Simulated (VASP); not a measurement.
# CdSe (F-43m) in VASP: single point with PBEsol

Aim: the single point of CdSe with PBEsol.

Program: VASP 6.6.1. These are calculated values, not measurements. Logs are shortened: lines on timing, memory, paths and dates and some standing lists are left out, and cuts for length are marked.

## (1) The cell of the first run

Symmetry: F-43m, No. 216, cubic system. The conventional cell has a = 6.080 Å, b = 6.080 Å, c = 6.080 Å, α = 90.00°, β = 90.00°, γ = 90.00°. Cd (site symmetry -43m) has 4 Se at 2.63 Å within 3.5 Å. Within 3.5 Å of Se (site symmetry -43m) lie 4 Cd at 2.63 Å.

## (2) Single point, PBEsol

File INCAR:

```
SYSTEM = CdSe
ALGO = Normal
EDIFF = 1E-6
ENCUT = 400
GGA = PS
GGA_COMPAT = .FALSE.
ISIF = 2
ISMEAR = -1
LASPH = .TRUE.
LCHARG = .FALSE.
LREAL = .FALSE.
LWAVE = .FALSE.
NBANDS = 26
NELM = 120
PREC = Accurate
SIGMA = 0.05
```

File KPOINTS:

```
k-points
0
G
  6 4 6
  0 0 0
```

File POSCAR:

```
CdSe
1.0
    3.0400000000     -3.0400000000      0.0000000000
    0.0000000000      0.0000000000      6.0800000000
   -3.0400000000     -3.0400000000      0.0000000000
Cd Se
2 2
Direct
    0.0000000000      0.0000000000      0.0000000000
    0.5000000000      0.5000000000      0.5000000000
    0.0000000000      0.2500000000      0.5000000000
    0.5000000000      0.7500000000      0.0000000000
```

Potentials or basis: VASP PAW PBE potentials, release 64 (Cd, Se).

Started as:

```bash
cat potpaw_PBE.64/Cd/POTCAR potpaw_PBE.64/Se/POTCAR > POTCAR
mpirun -np 1 vasp_std > vasp.out
```

OUTCAR:

```text
SYSTEM = CdSe
   EDIFF = 1E-6
   ENCUT = 400
   GGA = PS
   ISIF = 2
   ISMEAR = -1
   LASPH = .TRUE.
   LREAL = .FALSE.
   NELM = 120
   PREC = Accurate

 ion  position               nearest neighbor table
   1  0.000  0.000  0.000-   3 2.63   4 2.63   3 2.63   4 2.63
   2  0.500  0.500  0.500-   3 2.63   4 2.63   4 2.63   3 2.63
   3  0.000  0.250  0.500-   1 2.63   2 2.63   1 2.63   2 2.63
   4  0.500  0.750  0.000-   1 2.63   2 2.63   2 2.63   1 2.63

  LATTYP: Found a simple tetragonal cell.
 ALAT       =     4.2992092296
 C/A-ratio  =     1.4142135624

  Lattice vectors:

 A1 = (  -3.0400000000,   3.0400000000,   0.0000000000)
 A2 = (  -3.0400000000,  -3.0400000000,   0.0000000000)
 A3 = (   0.0000000000,   0.0000000000,   6.0800000000)

Analysis of symmetry for initial positions (statically):
=====================================================================
 Subroutine PRICEL returns following result:

  LATTYP: Found a face centered cubic cell.
 ALAT       =     6.0800000000

  Lattice vectors:

 A1 = (  -3.0400000000,   0.0000000000,   3.0400000000)
 A2 = (  -3.0400000000,  -3.0400000000,   0.0000000000)
 A3 = (   0.0000000000,  -3.0400000000,   3.0400000000)

   2 primitive cells build up your supercell.

 Routine SETGRP: Setting up the symmetry group for a
 simple tetragonal supercell.

 Subroutine GETGRP returns: Found  8 space group operations
 (whereof  8 operations were pure point group operations)
 out of a pool of 16 trial point group operations.

The static configuration has the point symmetry D_2d.

Analysis of symmetry for dynamics (positions and initial velocities):
=====================================================================
 Subroutine PRICEL returns following result:

  LATTYP: Found a face centered cubic cell.
 ALAT       =     6.0800000000

  Lattice vectors:

 A1 = (  -3.0400000000,   0.0000000000,   3.0400000000)
 A2 = (  -3.0400000000,  -3.0400000000,   0.0000000000)
 A3 = (   0.0000000000,  -3.0400000000,   3.0400000000)

   2 primitive cells build up your supercell.

 Routine SETGRP: Setting up the symmetry group for a
 simple tetragonal supercell.

 Subroutine GETGRP returns: Found  8 space group operations
 (whereof  8 operations were pure point group operations)
 out of a pool of 16 trial point group operations.

The dynamic configuration has the point symmetry D_2d.

 Subroutine INISYM returns: Found  8 space group operations
 (whereof  8 operations are pure point group operations),
 and found     2 'primitive' translations

----------------------------------------------------------------------------------------

                                     Primitive cell

  volume of cell :      56.1889

  direct lattice vectors                    reciprocal lattice vectors
    -3.040000000  0.000000000  3.040000000    -0.164473684  0.164473684  0.164473684
    -3.040000000 -3.040000000  0.000000000    -0.164473684 -0.164473684 -0.164473684
     0.000000000 -3.040000000  3.040000000     0.164473684 -0.164473684  0.164473684

  length of vectors
     4.299209230  4.299209230  4.299209230     0.284876778  0.284876778  0.284876778

  position of ions in fractional coordinates (direct lattice)
     0.000000000  0.000000000  0.000000000
     0.250000000  0.250000000  0.250000000

  ion indices of the primitive-cell ions
   primitive index   ion index
                 1           1
                 2           3

----------------------------------------------------------------------------------------

 KPOINTS: k-points

Automatic generation of k-mesh.
 Grid dimensions read from file:
 generate k-points for:    6    4    6

 Generating k-lattice:

  Cartesian coordinates                     Fractional coordinates (reciprocal lattice)
     0.027412281 -0.027412281  0.000000000     0.166666667  0.000000000  0.000000000
     0.000000000  0.000000000  0.041118421     0.000000000  0.250000000  0.000000000
    -0.027412281 -0.027412281  0.000000000     0.000000000  0.000000000  0.166666667

  Length of vectors
     0.038766819  0.041118421  0.038766819

  Shift w.r.t. Gamma in fractional coordinates (k-lattice)
     0.000000000  0.000000000  0.000000000

 Subroutine IBZKPT returns following result:
 ===========================================

 Found     30 irreducible k-points:

 Following reciprocal coordinates:
            Coordinates               Weight
  0.000000  0.000000  0.000000      1.000000
  0.166667  0.000000  0.000000      4.000000
  0.333333  0.000000  0.000000      4.000000
  0.500000  0.000000  0.000000      2.000000
  0.000000  0.250000  0.000000      2.000000
  0.166667  0.250000  0.000000      8.000000
[... 16 lines left out ...]
  0.500000  0.000000  0.333333      4.000000
  0.333333  0.250000  0.333333      8.000000
 [... further k-points ...]
   k-points           NKPTS =     30   k-points in BZ     NKDIM =     30   number of bands    NBANDS=     26
   number of dos      NEDOS =    301   number of ions     NIONS =      4
   total plane-waves  NPLWV =  31360
   dimension x,y,z NGX =    28 NGY =   40 NGZ =   28
   dimension x,y,z NGXF=    56 NGYF=   80 NGZF=   56
   ions per type =               2   2
   NGX,Y,Z   is equivalent  to a cutoff of  10.83, 10.94, 10.83 a.u.
   NGXF,Y,Z  is equivalent  to a cutoff of  21.65, 21.87, 21.65 a.u.
 SYSTEM =  CdSe
   PREC   = accura    normal or accurate (medium, high low for compatibility)
   ISTART =      0    job   : 0-new  1-cont  2-samecut
   ICHARG =      2    charge: 1-file 2-atom 10-const
   ISPIN  =      1    spin polarized calculation?
   LNONCOLLINEAR =      F non collinear calculations
   LSORBIT =      F    spin-orbit coupling
   LASPH  =      T    aspherical Exc in radial PAW
   ENCUT  =  400.0 eV  29.40 Ry    5.42 a.u.   7.01  9.91  7.01*2*pi/ulx,y,z
   NELM   =    120;   NELMIN=  2; NELMDL= -5     # of ELM steps
   EDIFF  = 0.1E-05   stopping-criterion for ELM
   LREAL  =      F    real-space projection
   EDIFFG = 0.1E-04   stopping-criterion for IOM
   NSW    =      0    number of steps for IOM
   IBRION =     -1    ionic relax: 0-MD 1-quasi-New 2-CG
   NFREE  =      0    steps in history (QN), initial steepest desc. (CG)
   ISIF   =      2    stress and relaxation
   ISYM   =      2    0-nonsym 1-usesym 2-fastsym
   POTIM  = 0.5000    time-step for ionic-motion
   TEBEG  =    0.0;   TEEND  =   0.0 temperature during run
   PSTRESS=    0.0 pullay stress
   NELECT =      36.0000    total number of electrons
   NUPDOWN=      -1.0000    fix difference up-down
   EMIN   =  10.00;   EMAX   =-10.00  energy-range for DOS
   EFERMI =   0.00;   METHOD = LEGACY
   ISMEAR =    -1;   SIGMA  =   0.05  broadening in eV -4-tet -1-fermi 0-gaus
   EFERMI_NEDOS =   21; number of points for ismear=-14 and -15
   IALGO  =     38    algorithm
   IMIX   =      4    mixing-type and parameters
     AMIX     =   0.40;   BMIX     =  1.00
     AMIX_MAG =   1.60;   BMIX_MAG =  1.00
  volume/ion in A,a.u.               =      28.09       189.59
  Fermi-wavevector in a.u.,A,eV,Ry     =   1.120165  2.116805 17.072184  1.254770
  Thomas-Fermi vector in A             =   2.256810
   LORBIT       =      0    0 simple, 1 ext, 2 COOP (PROOUT), +10 PAW based schemes
   GGA     = PS    functional components
   LHFCALC =     F    Hartree Fock is set to
   AEXX    =    0.0000 exact exchange contribution
   IVDW    =     0    specifies the selected vdW correction
   LEPSILON=     F    determine dielectric tensor
   LRPA    =     F    only Hartree local field effects (RPA)
 non-spin polarized calculation
  energy-cutoff  :      400.00
  volume of cell :      112.38
 maximum number of plane-waves:      2072
   NGX = 15   NGY = 19   NGZ = 15

 number of electron      35.9999981 magnetization

 Free energy of the ion-electron system (eV)
  ---------------------------------------------------
  ext. energy  EPLUGINS =         0.00000000
  ---------------------------------------------------
  free energy    TOTEN  =       -12.34736257 eV

  energy without entropy =      -12.34723057  energy(sigma->0) =      -12.34729657

 E-fermi :   1.0993     XC(G=0):  -9.1042

 val. band max:        0.8237829109   @ k =   0.0000   0.0000   0.0000
 cond. band min:       1.3062369816   @ k =   0.0000   0.0000   0.0000
 fundamental gap:      0.4824540707
 Fermi energy:         1.0993427649

 k-point     1 :       0.0000    0.0000    0.0000
  band No.  band energies     occupation
      1     -11.8078      2.00000
      2     -11.3060      2.00000
      3      -7.0925      2.00000
      4      -7.0925      2.00000
      5      -7.0925      2.00000
      6      -6.9026      2.00000
[... 18 lines left out ...]
     25       9.8070      0.00000
     26      10.4216      0.00000

 k-point     2 :       0.1667    0.0000    0.0000
  band No.  band energies     occupation
      1     -11.7432      2.00000
      2     -11.3085      2.00000
      3      -7.0757      2.00000
      4      -7.0647      2.00000
      5      -7.0412      2.00000
      6      -6.9140      2.00000
[... 18 lines left out ...]
     25       9.2853      0.00000
     26      10.0168      0.00000

 k-point     3 :       0.3333    0.0000    0.0000
  band No.  band energies     occupation
      1     -11.5877      2.00000
      2     -11.3370      2.00000
      3      -7.0293      2.00000
      4      -7.0098      2.00000
      5      -6.9463      2.00000
      6      -6.8982      2.00000
[... 18 lines left out ...]
     25       8.3360      0.00000
     26       8.7743      0.00000

 k-point     4 :       0.5000    0.0000    0.0000
  band No.  band energies     occupation
      1     -11.4299      2.00000
      2     -11.4299      2.00000
      3      -6.9711      2.00000
      4      -6.9711      2.00000
      5      -6.9654      2.00000
      6      -6.9654      2.00000
[... 18 lines left out ...]
     25       7.8816      0.00000
     26       7.8816      0.00000

 k-point     5 :       0.0000    0.2500    0.0000
  band No.  band energies     occupation
      1     -11.7348      2.00000
      2     -11.3792      2.00000
      3      -7.0587      2.00000
      4      -7.0587      2.00000
      5      -7.0524      2.00000
      6      -6.8934      2.00000
[... 18 lines left out ...]
     25       9.0062      0.00000
     26       9.9089      0.00000

 k-point     6 :       0.1667    0.2500    0.0000
  band No.  band energies     occupation
      1     -11.6792      2.00000
      2     -11.3713      2.00000
      3      -7.0556      2.00000
      4      -7.0488      2.00000
      5      -6.9699      2.00000
      6      -6.9329      2.00000
[... 427 lines left out ...]
 k-point    21 :       0.5000    0.5000    0.1667
  band No.  band energies     occupation
      1     -11.3966      2.00000
      2     -11.3966      2.00000
      3      -6.9808      2.00000
      4      -6.9808      2.00000
      5      -6.9661      2.00000
      6      -6.9661      2.00000
[... 18 lines left out ...]
     25       8.3022      0.00000
     26       8.3022      0.00000

 k-point    22 :       0.3333    0.0000    0.3333
  band No.  band energies     occupation
      1     -11.4312      2.00000
      2     -11.3067      2.00000
      3      -6.9051      2.00000
      4      -6.9014      2.00000
      5      -6.9013      2.00000
      6      -6.8933      2.00000
[... 18 lines left out ...]
     25       8.7460      0.00000
     26       9.4090      0.00000

 k-point    23 :       0.5000    0.0000    0.3333
  band No.  band energies     occupation
      1     -11.3372      2.00000
      2     -11.3372      2.00000
      3      -6.9049      2.00000
      4      -6.9049      2.00000
      5      -6.8674      2.00000
      6      -6.8674      2.00000
[... 18 lines left out ...]
     25      10.1957      0.00000
     26      10.1957      0.00000

 k-point    24 :       0.3333    0.2500    0.3333
  band No.  band energies     occupation
      1     -11.4124      2.00000
      2     -11.3243      2.00000
      3      -6.9417      2.00000
      4      -6.9373      2.00000
      5      -6.9270      2.00000
      6      -6.8839      2.00000
[... 18 lines left out ...]
     25       9.0712      0.00000
     26       9.3265      0.00000

 [... further k-points ...]
[... 5 lines left out ...]
  --------------------------------------------------------------------------------------
  -------------------------------------------------------------------------------------
  Total        0.0068731      0.0068731     -0.0104716      0.0000000      0.0000000      0.0000000
  in kB        0.0979897      0.0979897     -0.1492935      0.0000000      0.0000000      0.0000000
  external PRESSURE =       0.0155620 kB  Pullay stress =       0.0000000 kB

 VOLUME and BASIS-vectors are now :
 -----------------------------------------------------------------------------
  energy-cutoff  :      400.00
  volume of cell :      112.38
      direct lattice vectors                 reciprocal lattice vectors
     3.040000000 -3.040000000  0.000000000     0.164473684 -0.164473684  0.000000000
     0.000000000  0.000000000  6.080000000     0.000000000  0.000000000  0.164473684
    -3.040000000 -3.040000000  0.000000000    -0.164473684 -0.164473684  0.000000000

 POSITION                                       TOTAL-FORCE (eV/Angst)
 -----------------------------------------------------------------------------------
      0.00000      0.00000      0.00000        -0.000000      0.000000      0.000000
      0.00000     -3.04000      3.04000        -0.000000     -0.000000      0.000000
     -1.52000     -1.52000      1.52000         0.000000     -0.000000      0.000000
      1.52000     -1.52000      4.56000         0.000000     -0.000000      0.000000
 -----------------------------------------------------------------------------------
    total drift:                               -0.000000     -0.000000     -0.000001

  FREE ENERGIE OF THE ION-ELECTRON SYSTEM (eV)
  ---------------------------------------------------
  free  energy   TOTEN  =       -12.3473625743 eV

  energy  without entropy=      -12.3472305725  energy(sigma->0) =      -12.34729657
```

Wall time 63 s (1 thread of Intel Xeon 8481C, shared host); peak memory 0.2 GiB.

What came out:

| Property | Result |
| --- | --- |
| Free energy | -12.3474 eV |
| Pressure | 0.0 GPa |
| Band gap on the k mesh | 0.48 eV |

Caveat: semilocal functionals underestimate gaps, and a narrow one can read as zero; the PAW data sets were made with another functional, which shifts forces and pressure a little.
